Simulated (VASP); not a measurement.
# Al3Si2MoN4 (an interface model) in VASP: relaxation of the atoms with PBE+D3(BJ)

Aim: the relaxation of the atoms of Al3Si2MoN4 (an interface model) with PBE+D3(BJ).

Everything below comes from runs of VASP 6.6.1. Logs are shortened: lines on timing, memory, paths and dates and some standing lists are left out, and cuts for length are marked.

### Step 1. The cell of the first run

The cell holds layers of an interface, 10 atoms: a = 2.894 Å, b = 2.894 Å, c = 28.498 Å, α = 90.00°, β = 90.00°, γ = 120.00°.

### Step 2. Relaxation of the atoms, PBE+D3(BJ)

File INCAR:

```
SYSTEM = Al3Si2MoN4
PREC = Accurate ; ENCUT = 520
EDIFF = 1E-7 ; ISMEAR = 1
SIGMA = 0.1 ; LREAL = .False.
LASPH = .True. ; NELM = 120
ALGO = Normal ; ISIF = 2
LWAVE = .False. ; LCHARG = .False.
LDIPOL = .True. ; IDIPOL = 3
DIPOL = 0.5 0.5 0.540 ; GGA = PE
IVDW = 12 ; IBRION = 2
NSW = 80 ; EDIFFG = -0.08
GGA_COMPAT = .False. ; NELMIN = 4
NELMDL = -8
```

File KPOINTS:

```
Automatic mesh
0
Gamma
  10 10 1
  0 0 0
```

File POSCAR:

```
Al3Si2MoN4
1.0
    2.8940566644      0.0000000000      0.0000000000
   -1.4470283322      2.5063265665      0.0000000000
    0.0000000000      0.0000000000     28.4982888751
Al N Si Mo
3 4 2 1
Selective dynamics
Direct
    0.0000000000      0.0000000000      0.2456287825  F F F
    0.6666670000      0.3333330000      0.3263036229  T T T
    0.3333330000      0.6666670000      0.4069819394  T T T
    0.6666660000      0.3333340000      0.5087424350  T T T
    1.0000000000      0.0000000000      0.5876945436  T T T
    1.0000000000      0.0000000000      0.6754191088  T T T
    0.6666660000      0.3333340000      0.7543712175  T T T
    1.0000000000      0.0000000000      0.5262873480  T T T
    1.0000000000      0.0000000000      0.7368263045  T T T
    0.3333330000      0.6666670000      0.6315568262  T T T
```

Potentials or basis: VASP PAW PBE potentials, release 64 (Al, N, Si, Mo_sv).

The run is started by

```
cat potpaw_PBE.64/Al/POTCAR potpaw_PBE.64/N/POTCAR potpaw_PBE.64/Si/POTCAR potpaw_PBE.64/Mo_sv/POTCAR > POTCAR
mpirun -np 1 vasp_std > vasp.out
```

OUTCAR:

```text
SYSTEM = Al3Si2MoN4
   PREC = Accurate
   ENCUT = 520
   EDIFF = 1E-7
   ISMEAR = 1
   LREAL = .False.
   LASPH = .True.
   NELM = 120
   ISIF = 2
   GGA = PE
   IVDW = 12
   IBRION = 2
   NSW = 80
   EDIFFG = -0.08
   NELMIN = 4
   NELMDL = -8
 IVDW          = 12

 ion  position               nearest neighbor table
   1  0.000  0.000  0.246-   2 2.84   2 2.84   2 2.84
   2  0.667  0.333  0.326-   1 2.84   1 2.84   1 2.84   3 2.84   3 2.84   3 2.84
   3  0.333  0.667  0.407-   2 2.84   2 2.84   2 2.84
   4  0.667  0.333  0.509-   8 1.74   8 1.74   8 1.74
   5  0.000  0.000  0.588-   8 1.75  10 2.09  10 2.09  10 2.09
   6  0.000  0.000  0.675-   9 1.75  10 2.09  10 2.09  10 2.09
   7  0.667  0.333  0.754-   9 1.74   9 1.74   9 1.74
   8  0.000  0.000  0.526-   4 1.74   4 1.74   4 1.74   5 1.75
   9  0.000  0.000  0.737-   7 1.74   7 1.74   7 1.74   6 1.75
  10  0.333  0.667  0.632-   5 2.09   6 2.09   5 2.09   6 2.09   5 2.09   6 2.09

  LATTYP: Found a hexagonal cell.
 ALAT       =     2.8940566644
 C/A-ratio  =     9.8471772255

  Lattice vectors:

 A1 = (   2.8940566644,   0.0000000000,   0.0000000000)
 A2 = (  -1.4470283322,   2.5063265665,   0.0000000000)
 A3 = (   0.0000000000,   0.0000000000,  28.4982888751)

Analysis of symmetry for initial positions (statically):
=====================================================================
 Subroutine PRICEL returns:
 Original cell was already a primitive cell.

 Routine SETGRP: Setting up the symmetry group for a
 hexagonal supercell.

 Subroutine GETGRP returns: Found  6 space group operations
 (whereof  6 operations were pure point group operations)
 out of a pool of 24 trial point group operations.

The static configuration has the point symmetry C_3v.

Analysis of symmetry for dynamics (positions and initial velocities):
=====================================================================
 Subroutine PRICEL returns:
 Original cell was already a primitive cell.

 Routine SETGRP: Setting up the symmetry group for a
 hexagonal supercell.

 Subroutine GETGRP returns: Found  6 space group operations
 (whereof  6 operations were pure point group operations)
 out of a pool of 24 trial point group operations.

The dynamic configuration has the point symmetry C_3v.

Analysis of constrained symmetry for selective dynamics:
=====================================================================
 Subroutine PRICEL returns:
 Original cell was already a primitive cell.

 Routine SETGRP: Setting up the symmetry group for a
 hexagonal supercell.

 Subroutine GETGRP returns: Found  6 space group operations
 (whereof  6 operations were pure point group operations)
 out of a pool of 24 trial point group operations.

The constrained configuration has the point symmetry C_3v.

 Subroutine INISYM returns: Found  6 space group operations
 (whereof  6 operations are pure point group operations),
 and found     1 'primitive' translations

----------------------------------------------------------------------------------------

                                     Primitive cell

  volume of cell :     206.7109

  direct lattice vectors                    reciprocal lattice vectors
     2.894056664  0.000000000  0.000000000     0.345535736  0.199495152  0.000000000
    -1.447028332  2.506326566  0.000000000     0.000000000  0.398990305  0.000000000
     0.000000000  0.000000000 28.498288875     0.000000000  0.000000000  0.035089826

  length of vectors
     2.894056664  2.894056643 28.498288875     0.398990302  0.398990305  0.035089826

  position of ions in fractional coordinates (direct lattice)
     0.000000000  0.000000000  0.245628782
     0.666667000  0.333333000  0.326303623
     0.333333000  0.666667000  0.406981939
     0.666666000  0.333334000  0.508742435
     0.000000000  0.000000000  0.587694544
     0.000000000  0.000000000  0.675419109
     0.666666000  0.333334000  0.754371218
     0.000000000  0.000000000  0.526287348
     0.000000000  0.000000000  0.736826304
     0.333333000  0.666667000  0.631556826

  ion indices of the primitive-cell ions
   primitive index   ion index
                 1           1
                 2           2
                 3           3
                 4           4
                 5           5
                 6           6
                 7           7
                 8           8
                 9           9
                10          10

----------------------------------------------------------------------------------------

 KPOINTS: Automatic mesh

Automatic generation of k-mesh.
 Grid dimensions read from file:
 generate k-points for:   10   10    1

 Generating k-lattice:

  Cartesian coordinates                     Fractional coordinates (reciprocal lattice)
     0.034553574  0.019949515  0.000000000     0.100000000  0.000000000  0.000000000
     0.000000000  0.039899030  0.000000000     0.000000000  0.100000000  0.000000000
     0.000000000  0.000000000  0.035089826     0.000000000  0.000000000  1.000000000

  Length of vectors
     0.039899030  0.039899030  0.035089826

  Shift w.r.t. Gamma in fractional coordinates (k-lattice)
     0.000000000  0.000000000  0.000000000

 Subroutine IBZKPT returns following result:
 ===========================================

 Found     14 irreducible k-points:

 Following reciprocal coordinates:
            Coordinates               Weight
  0.000000  0.000000  0.000000      1.000000
  0.100000 -0.000000  0.000000      6.000000
  0.200000 -0.000000  0.000000      6.000000
  0.300000 -0.000000  0.000000      6.000000
  0.400000 -0.000000  0.000000      6.000000
  0.500000 -0.000000  0.000000      3.000000
  0.100000  0.100000  0.000000      6.000000
  0.200000  0.100000  0.000000     12.000000
  0.300000  0.100000  0.000000     12.000000
  0.400000  0.100000  0.000000     12.000000
  0.200000  0.200000  0.000000      6.000000
  0.300000  0.200000  0.000000     12.000000
  0.400000  0.200000  0.000000      6.000000
  0.300000  0.300000  0.000000      6.000000
   k-points           NKPTS =     14   k-points in BZ     NKDIM =     14   number of bands    NBANDS=     31
   number of dos      NEDOS =    301   number of ions     NIONS =     10
   total plane-waves  NPLWV = 124416
   dimension x,y,z NGX =    24 NGY =   24 NGZ =  216
   dimension x,y,z NGXF=    48 NGYF=   48 NGZF=  432
   ions per type =               3   4   2   1
   NGX,Y,Z   is equivalent  to a cutoff of  13.79, 13.79, 12.60 a.u.
   NGXF,Y,Z  is equivalent  to a cutoff of  27.57, 27.57, 25.20 a.u.
 SYSTEM =  Al3Si2MoN4
   PREC   = accura    normal or accurate (medium, high low for compatibility)
   ISTART =      0    job   : 0-new  1-cont  2-samecut
   ICHARG =      2    charge: 1-file 2-atom 10-const
   ISPIN  =      1    spin polarized calculation?
   LNONCOLLINEAR =      F non collinear calculations
   LSORBIT =      F    spin-orbit coupling
   LASPH  =      T    aspherical Exc in radial PAW
   ENCUT  =  520.0 eV  38.22 Ry    6.18 a.u.   5.38  5.38 52.99*2*pi/ulx,y,z
   NELM   =    120;   NELMIN=  4; NELMDL= -8     # of ELM steps
   EDIFF  = 0.1E-06   stopping-criterion for ELM
   LREAL  =      F    real-space projection
   EDIFFG = -.8E-01   stopping-criterion for IOM
   NSW    =     80    number of steps for IOM
   IBRION =      2    ionic relax: 0-MD 1-quasi-New 2-CG
   NFREE  =      1    steps in history (QN), initial steepest desc. (CG)
   ISIF   =      2    stress and relaxation
   ISYM   =      2    0-nonsym 1-usesym 2-fastsym
   POTIM  = 0.5000    time-step for ionic-motion
   TEBEG  =    0.0;   TEEND  =   0.0 temperature during run
   PSTRESS=    0.0 pullay stress
   NELECT =      51.0000    total number of electrons
   NUPDOWN=      -1.0000    fix difference up-down
   EMIN   =  10.00;   EMAX   =-10.00  energy-range for DOS
   EFERMI =   0.00;   METHOD = LEGACY
   ISMEAR =     1;   SIGMA  =   0.10  broadening in eV -4-tet -1-fermi 0-gaus
   EFERMI_NEDOS =   21; number of points for ismear=-14 and -15
   IALGO  =     38    algorithm
   IMIX   =      4    mixing-type and parameters
     AMIX     =   0.40;   BMIX     =  1.00
     AMIX_MAG =   1.60;   BMIX_MAG =  1.00
  volume/ion in A,a.u.               =      20.67       139.50
  Fermi-wavevector in a.u.,A,eV,Ry     =   1.026779  1.940331 14.344290  1.054276
  Thomas-Fermi vector in A             =   2.160690
   LORBIT       =      0    0 simple, 1 ext, 2 COOP (PROOUT), +10 PAW based schemes
   GGA     = PE    functional components
   LHFCALC =     F    Hartree Fock is set to
   AEXX    =    0.0000 exact exchange contribution
   IVDW    =    12    specifies the selected vdW correction
   LEPSILON=     F    determine dielectric tensor
   LRPA    =     F    only Hartree local field effects (RPA)
 conjugate gradient relaxation of ions
 non-spin polarized calculation
 Methfessel and Paxton  Order N= 1 SIGMA  =   0.10
  energy-cutoff  :      520.00
  volume of cell :      206.71
 maximum number of plane-waves:      5649
 NGX is ok and might be reduce to    24
   NGX = 11   NGY = 11   NGZ =105

 dipolmoment           0.000000      0.000000      0.003448 electrons x Angstroem

--------------------------------------- Ionic step        1  -------------------------------------------

 number of electron      50.9999996 magnetization

 Free energy of the ion-electron system (eV)
  ---------------------------------------------------
  ext. energy  EPLUGINS =         0.00000000
  ---------------------------------------------------
  free energy    TOTEN  =       -72.02172538 eV

  energy without entropy =      -72.01290220  energy(sigma->0) =      -72.01878432

------------------------ aborting loop because EDIFF is reached ----------------------------------------

 Edisp (eV)   -2.78522

 E8    (eV) :    -1.1324

  FORCE on cell =-STRESS in cart. coord.  units (eV):
  Direction    XX          YY          ZZ          XY          YZ          ZX
  --------------------------------------------------------------------------------------
  -------------------------------------------------------------------------------------
  Total      -2.70577    -2.70577    -0.13778     0.00000     0.00000     0.00000
  in kB     -20.97193   -20.97193    -1.06792     0.00000     0.00000     0.00000
  external pressure =      -14.34 kB  Pullay stress =        0.00 kB
[... 121 lines left out ...]
  FREE ENERGIE OF THE ION-ELECTRON SYSTEM (eV)
  ---------------------------------------------------
  free  energy   TOTEN  =       -74.8130933260 eV

  energy  without entropy=      -74.8047966122  energy(sigma->0) =      -74.81032775

 vacuum level on the upper side and lower side of the slab       (xc-potential included)        -0.414         0.018

[... ionic steps 4 to 14 ...]

--------------------------------------- Ionic step       15  -------------------------------------------

 number of electron      50.9999996 magnetization

------------------------ aborting loop because EDIFF is reached ----------------------------------------

 Edisp (eV)   -2.78284

 E8    (eV) :    -1.1320
[... 85 lines left out ...]
  energy  without entropy=      -74.8332921886  energy(sigma->0) =      -74.83635244

--------------------------------------- Ionic step       17  -------------------------------------------

 number of electron      50.9999996 magnetization

 dipolmoment           0.000000      0.000000     -0.017861 electrons x Angstroem

 Free energy of the ion-electron system (eV)
  ---------------------------------------------------
  ext. energy  EPLUGINS =         0.00000000
  ---------------------------------------------------
  free energy    TOTEN  =       -72.05811892 eV

  energy without entropy =      -72.05374645  energy(sigma->0) =      -72.05666143

 E-fermi :   4.0697     XC(G=0):  -7.0512

 val. band max:        4.0002405799   @ k =   0.4000   0.2000   0.0000
 cond. band min:       4.0736096153   @ k =   0.3000   0.2000   0.0000
 fundamental gap:      0.0733690354
 Fermi energy:         4.0697413612

 k-point     1 :       0.0000    0.0000    0.0000
  band No.  band energies     occupation
      1     -59.1287      2.00000
      2     -33.2566      2.00000
      3     -32.8279      2.00000
      4     -32.8279      2.00000
      5     -16.6699      2.00000
      6     -16.5088      2.00000
[... 465 lines left out ...]
     30       6.2102      0.00000
     31       6.2867      0.00000

------------------------ aborting loop because EDIFF is reached ----------------------------------------

 vacuum level on the upper side and lower side of the slab       (xc-potential included)        -0.376        -0.016

 Edisp (eV)   -2.78056

 E8    (eV) :    -1.1312

  FORCE on cell =-STRESS in cart. coord.  units (eV):
  Direction    XX          YY          ZZ          XY          YZ          ZX
  --------------------------------------------------------------------------------------
  -------------------------------------------------------------------------------------
  Total      -2.39865    -2.39865     1.97052     0.00000     0.00000     0.00000
  in kB     -18.59147   -18.59147    15.27314     0.00000     0.00000     0.00000
  external pressure =       -7.30 kB  Pullay stress =        0.00 kB
[... 25 lines left out ...]
  FREE ENERGIE OF THE ION-ELECTRON SYSTEM (eV)
  ---------------------------------------------------
  free  energy   TOTEN  =       -74.8386786411 eV

  energy  without entropy=      -74.8343061696  energy(sigma->0) =      -74.83722115

 reached required accuracy - stopping structural energy minimisation

 vacuum level on the upper side and lower side of the slab         7.489         7.852
```

Run time: 65 min. Hardware: 1 thread of Intel Xeon 8259CL, shared host; peak memory 0.44 GiB.

Results:

| Property | Result |
| --- | --- |
| Free energy | -74.8387 eV |
| Energy gained by relaxing | 3.2 meV/atom |
| Ionic steps | 17 |
| Band gap on the k mesh | zero (an odd number of electrons rules out a gap without spin polarisation) |
| Dispersion energy per atom | -0.278 eV |

Step by step:
| step | energy change (eV) | largest force on free atoms (eV/Å) | pressure (GPa) |
| --- | --- | --- | --- |
| 1 | 0.0000 | 0.4619 | -1.43 |
| 2 | 0.0006 | 0.7230 | -1.24 |
| 3 | -0.0061 | 0.2687 | -1.35 |
| 4 | -0.0140 | 0.1702 | -1.12 |
| 5 | -0.0161 | 0.2356 | -0.92 |
| 6 | -0.0214 | 0.1196 | -0.67 |
| 7 | -0.0217 | 0.1668 | -0.60 |
| 8 | -0.0236 | 0.2603 | -0.52 |
| 9 | -0.0236 | 0.2391 | -0.53 |
| 10 | -0.0251 | 0.1603 | -0.51 |
| 11 | -0.0259 | 0.1709 | -0.49 |
| 12 | -0.0270 | 0.1387 | -0.50 |
| 13 | -0.0279 | 0.1614 | -0.53 |
| 14 | -0.0289 | 0.1373 | -0.56 |
| 15 | -0.0307 | 0.1202 | -0.65 |
| 16 | -0.0309 | 0.1641 | -0.68 |
| 17 | -0.0317 | 0.0783 | -0.73 |

Final structure:
```
Al N Si Mo
1.0
     2.89406    0.00000    0.00000
    -1.44703    2.50633    0.00000
     0.00000    0.00000   28.49829
Al N Si Mo
3 4 2 1
Direct
  0.00000 0.00000 0.24563
  0.66667 0.33333 0.32402
  0.33333 0.66667 0.40313
  0.66667 0.33333 0.51103
  0.00000 0.00000 0.58919
  0.00000 0.00000 0.67631
  0.66667 0.33333 0.75527
  0.00000 0.00000 0.52835
  0.00000 0.00000 0.73734
  0.33333 0.66667 0.63271
```
